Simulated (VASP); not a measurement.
# Rb3Sr2P3 in VASP: further runs, part 2 of 2

VASP 6.6.1. Earlier steps stand in the parts before.

## (3) Single point, PBE

INCAR

```
SYSTEM = Rb3Sr2P3
PREC     = Accurate       ! precision mode
ENCUT    = 500            ! plane-wave cutoff, eV
EDIFF    = 1E-6           ! SCF threshold, eV
ISMEAR   = 0              ! smearing method
SIGMA    = 0.2            ! smearing width, eV
LREAL    = .False.        ! projectors in reciprocal space
LASPH    = .True.         ! aspherical terms in the spheres
NELM     = 120            ! most SCF steps
ALGO     = Normal         ! electronic algorithm
ISIF     = 2              ! what is computed and relaxed
LWAVE    = .False.        ! write WAVECAR
LCHARG   = .True.         ! write CHGCAR
GGA      = PE             ! functional
LELF     = .True.         ! ELF
LVHAR    = .True.       
NBANDS   = 41             ! bands
GGA_COMPAT= .False.
```

KPOINTS

```
regular mesh
0
Gamma
  3 3 2
  0 0 0
```

POSCAR

```
Rb3Sr2P3
1.0
    6.5952375929     -0.0000000029      0.0000000000
   -3.2976187939      5.7116433009      0.0000000000
    0.0000000000      0.0000000000      7.7314394310
Rb Sr P
3 2 3
Direct
    0.5000000000      0.0000000000      0.5000000000
    0.0000000000      0.5000000000      0.5000000000
    0.5000000000      0.5000000000      0.5000000000
    0.3333333333      0.6666666667      0.0017630692
    0.6666666667      0.3333333333      0.9982369308
    0.0000000000      0.0000000000      0.8088341462
    0.0000000000      0.0000000000      0.1911658538
    0.0000000000      0.0000000000      0.5000000000
```

Potentials or basis: VASP PAW PBE potentials, release 64 (Rb_sv, Sr_sv, P).

Run with:

```bash
$ cat potpaw_PBE.64/Rb_sv/POTCAR potpaw_PBE.64/Sr_sv/POTCAR potpaw_PBE.64/P/POTCAR > POTCAR
$ mpirun -np 1 vasp_std > vasp.out
```

OUTCAR:

```text
SYSTEM = Rb3Sr2P3
   PREC = Accurate
   ENCUT = 500
   EDIFF = 1E-6
   ISMEAR = 0
   LREAL = .False.
   LASPH = .True.
   NELM = 120
   ISIF = 2
   GGA = PE

 ion  position               nearest neighbor table
   1  0.500  0.000  0.500-   3 3.30   3 3.30   8 3.30   8 3.30   2 3.30   2 3.30   6 4.07   7 4.07
                             6 4.07   7 4.07   4 4.30   5 4.30   5 4.32   4 4.32   2 5.71   2 5.71
   2  0.000  0.500  0.500-   8 3.30   8 3.30   3 3.30   3 3.30   1 3.30   1 3.30   7 4.07   7 4.07
                             6 4.07   6 4.07   4 4.30   5 4.30   5 4.32   4 4.32   1 5.71   1 5.71
   3  0.500  0.500  0.500-   1 3.30   1 3.30   2 3.30   2 3.30   8 3.30   8 3.30   6 4.07   6 4.07
                             7 4.07   7 4.07   4 4.30   5 4.30   5 4.32   4 4.32   2 5.71   2 5.71
   4  0.333  0.667  0.002-   5 3.81   5 3.81   5 3.81   1 4.30   2 4.30   3 4.30   1 4.32   2 4.32
                             3 4.32
   5  0.667  0.333  0.998-   4 3.81   4 3.81   4 3.81   1 4.30   2 4.30   3 4.30   1 4.32   2 4.32
                             3 4.32
   6  0.000  0.000  0.809-   8 2.39   7 2.96   2 4.07   2 4.07   1 4.07   1 4.07   3 4.07   3 4.07

   7  0.000  0.000  0.191-   8 2.39   6 2.96   2 4.07   2 4.07   1 4.07   1 4.07   3 4.07   3 4.07

   8  0.000  0.000  0.500-   6 2.39   7 2.39   2 3.30   2 3.30   1 3.30   1 3.30   3 3.30   3 3.30

[... 190 lines left out ...]
      5     -25.9414      2.00000
      6     -16.5997      2.00000
[... 253 lines left out ...]
     40       5.1489      0.00000
     41       5.4869      0.00000

------------------------ aborting loop because EDIFF is reached ----------------------------------------

  FORCE on cell =-STRESS in cart. coord.  units (eV):
  Direction    XX          YY          ZZ          XY          YZ          ZX
  --------------------------------------------------------------------------------------
  -------------------------------------------------------------------------------------
  Total        0.2064816      0.2064816      0.0566594      0.0000000      0.0000000     -0.0000000
  in kB        1.1358997      1.1358997      0.3116958      0.0000000      0.0000000     -0.0000000
  external PRESSURE =       0.8611650 kB  Pullay stress =       0.0000000 kB

 VOLUME and BASIS-vectors are now :
 -----------------------------------------------------------------------------
  energy-cutoff  :      500.00
  volume of cell :      291.24
      direct lattice vectors                 reciprocal lattice vectors
     6.595237593 -0.000000003  0.000000000     0.151624560  0.087540481  0.000000000
    -3.297618794  5.711643301  0.000000000     0.000000000  0.175080961  0.000000000
     0.000000000  0.000000000  7.731439431     0.000000000  0.000000000  0.129342021

 POSITION                                       TOTAL-FORCE (eV/Angst)
 -----------------------------------------------------------------------------------
      3.29762     -0.00000      3.86572        -0.000000      0.000000      0.000000
     -1.64881      2.85582      3.86572        -0.000000      0.000000      0.000000
      1.64881      2.85582      3.86572        -0.000000      0.000000      0.000000
      0.00000      3.80776      0.01363        -0.000000     -0.000000     -0.009739
      3.29762      1.90388      7.71781         0.000000      0.000000      0.009739
      0.00000      0.00000      6.25345        -0.000000      0.000000     -0.018034
      0.00000      0.00000      1.47799        -0.000000     -0.000000      0.018034
      0.00000      0.00000      3.86572        -0.000000      0.000000      0.000000
 -----------------------------------------------------------------------------------
    total drift:                                0.000000     -0.000000     -0.000000

  FREE ENERGIE OF THE ION-ELECTRON SYSTEM (eV)
  ---------------------------------------------------
  free  energy   TOTEN  =       -19.9695174323 eV

  energy  without entropy=      -19.8301859655  energy(sigma->0) =      -19.89985170
```

stdout:

```text
POSCAR found type information on POSCAR RbSrP
 POSCAR found :  3 types and       8 ions
 scaLAPACK will be used
 LDA part: xc-table for (Slater+PW92), standard interpolation
 POSCAR, INCAR and KPOINTS ok, starting setup
 FFT: planning ... GRIDC
 FFT: planning ... GRID_SOFT
 FFT: planning ... GRID
 WAVECAR not read
 entering main loop
```

Wall time 3 min (1 thread of Intel Xeon 8481C, shared host); peak memory 0.36 GiB.

What came out:

| Quantity | Value |
| --- | --- |
| Free energy | -19.9695 eV |
| Pressure | 0.1 GPa |
| Largest force | 0.018 eV/Å |
| Band gap on the k mesh | zero (bands 31 and 32 overlap by 0.51 eV) |

Forces in eV/Å, atoms in the order of the input:
```
Rb   0.000  0.000  0.000
Rb   0.000  0.000  0.000
Rb   0.000  0.000  0.000
Sr   0.000  0.000 -0.010
Sr   0.000  0.000  0.010
P    0.000  0.000 -0.018
P    0.000  0.000  0.018
P    0.000  0.000  0.000
```

Levels at points of the mesh, in eV from the Fermi level:
| k point | band 27 | band 28 | band 29 | band 30 | band 31 | band 32 | band 33 | band 34 |
| --- | --- | --- | --- | --- | --- | --- | --- | --- |
| (0.00, 0.00, 0.00) | -1.99 | -1.22 | -1.22 | -0.84 | -0.20 | -0.20 | 0.42 | 0.90 |
| (0.00, 0.00, 0.50) | -2.01 | -2.01 | -1.25 | -0.70 | 0.05 | 0.66 | 0.66 | 0.79 |

Caveat: the k points lie up to 0.41 Å⁻¹ apart, too coarse for converged energies and pressures of a metal.
